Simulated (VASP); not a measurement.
Here is a VASP 6.6.1 calculation.

The input INCAR:

```
ALGO     = Normal         # electronic algorithm
EDIFF    = 1E-6           # SCF threshold, eV
ENCUT    = 520            # plane-wave cutoff, eV
GGA      = PE             # functional
GGA_COMPAT= F            
ISIF     = 2              # what is computed and relaxed
ISMEAR   = -1             # smearing method
LASPH    = T              # aspherical terms in the spheres
LCHARG   = T              # write CHGCAR
LELF     = T              # ELF
LREAL    = F              # projectors in reciprocal space
LVHAR    = T            
LWAVE    = F              # write WAVECAR
NBANDS   = 80             # bands
NELECT   = 120.0        
NELM     = 120            # most SCF steps
PREC     = Accurate       # precision mode
SIGMA    = 0.01           # smearing width, eV
```

Contents of KPOINTS:

```
k-points
0
Gamma
  1 1 1
```

File POSCAR:

```
MgSi11N15
1.0
    7.6633883300      0.0000000000      0.0000000000
   -3.8316941700      6.6366889800      0.0000000000
    0.0000000000      0.0000000000      5.8522780000
Si N Mg
11 15 1
Direct
    0.2144984240      0.8045460633      0.3631584091
    0.3955666393      0.2240608325      0.1251401550
    0.8003546329      0.5838871790      0.1250306286
    0.1808442171      0.3947188275      0.3709958019
    0.5848892181      0.7760368756      0.3646710734
    0.7723505564      0.1911094527      0.1250205634
    0.2145563388      0.8046234129      0.8869758917
    0.9325349607      0.7470156800      0.6250560277
    0.1806279219      0.3945435647      0.8791449027
    0.5849156195      0.7761323917      0.8853322383
    0.8135905638      0.0887103846      0.6249681666
    0.3281177118      0.6600395502      0.3847073995
    0.6554714798      0.3289346581      0.1247522086
    0.9507750701      0.6622298372      0.3643820573
    0.2988926361      0.9572014420      0.1251465918
    0.6621625406      0.7068295473      0.1249498911
    0.3401359359      0.3066437953      0.3617174346
    0.0312906682      0.3379983404      0.1251474144
    0.6923797035      0.0395922571      0.3695716853
    0.3281000504      0.6599525539      0.8654409018
    0.9508578834      0.6623366252      0.8857493648
    0.2050747822      0.9085640071      0.6250190851
    0.7278998054      0.7970711407      0.6250033330
    0.3387973023      0.3052431498      0.8885149349
    0.0394034568      0.3004857416      0.6249713918
    0.6924354420      0.0396382271      0.8804268675
    0.4123690463      0.2115651149      0.6250914808
```

Potentials or basis: VASP PAW PBE potentials, release 64 (Si, N, Mg).

Command:

```bash
$ cat potpaw_PBE.64/Si/POTCAR potpaw_PBE.64/N/POTCAR potpaw_PBE.64/Mg/POTCAR > POTCAR
$ mpirun -np 1 vasp_gam > vasp.out
```

(1) Estimate the largest force.

## Answers

(1) 0.026 eV/Å.

Caveat: the k points lie up to 1.07 Å⁻¹ apart, too coarse for converged energies, forces and pressures; the cell carries a net charge on a neutralising background, which shifts energy and pressure.

Timing: the PBE single point behind this (27 atoms in its input) took 85 s (wall time) on one MPI rank of Intel Xeon (Emerald Rapids). The host was shared with other jobs, which can slow a run.
